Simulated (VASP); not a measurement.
Write the native input for VASP 6.6.1 that does the following.

| Property | Result |
| --- | --- |
| Task | single point |
| Functional | revPBE |
| Dispersion | D3(BJ) |
| Potentials or basis | VASP PAW PBE potentials, release 64 (Au) |
| Cutoff | 400 eV |
| k mesh | 15 × 15 × 1 |
| Occupations | methfessel-paxton, width 0.1 eV |
| Spin | no spin polarisation |
| Dipole correction | yes |
| Further INCAR settings | ALGO = Normal; EDIFF = 1e-06; NBANDS = 24; NELMDL = -8 |

The structure of Au lies in POSCAR:

```
Au
1.0
    2.8871987123      0.0000000000      0.0000000000
   -1.4435993561      2.5003874306      0.0000000000
    0.0000000000      0.0000000000     28.6102833521
Au
3
Direct
    0.0000000000      0.0000000000      0.2446672727
    0.6666666667      0.3333333333      0.3290577578
    0.3333333333      0.6666666667      0.4125207691
```

The input as run:

INCAR

```
SYSTEM = Au
  ALGO = Normal
  DIPOL = 0.5 0.5 0.329
  EDIFF = 1E-6
  ENCUT = 400
  GGA = RE
  GGA_COMPAT = .False.
  IDIPOL = 3
  ISIF = 2
  ISMEAR = 1
  IVDW = 12
  LASPH = .True.
  LCHARG = .False.
  LDIPOL = .True.
  LREAL = .False.
  LWAVE = .False.
  NBANDS = 24
  NELM = 120
  NELMDL = -8
  PREC = Accurate
  SIGMA = 0.1
```

KPOINTS

```
k-points
0
Gamma
  15 15 1
  0 0 0
```

Potentials or basis: VASP PAW PBE potentials, release 64 (Au).

The run is started by

```console
$ cat potpaw_PBE.64/Au/POTCAR > POTCAR
$ mpirun -np 1 vasp_std > vasp.out
```

Results of the run:

```yaml
Largest_force: 0.101 eV/Å
Band_gap_on_the_k_mesh: zero (an odd number of electrons rules out a gap without spin polarisation)
Dispersion_energy_per_atom: -0.868 eV
```

Caveat: the PAW data sets were made with another functional, which shifts forces and pressure a little; spin-orbit coupling is left out, which moves the levels of the heavy elements.

Wall time 110 s on 1 thread of Intel Xeon 8481C (shared host), peak memory 0.28 GiB.
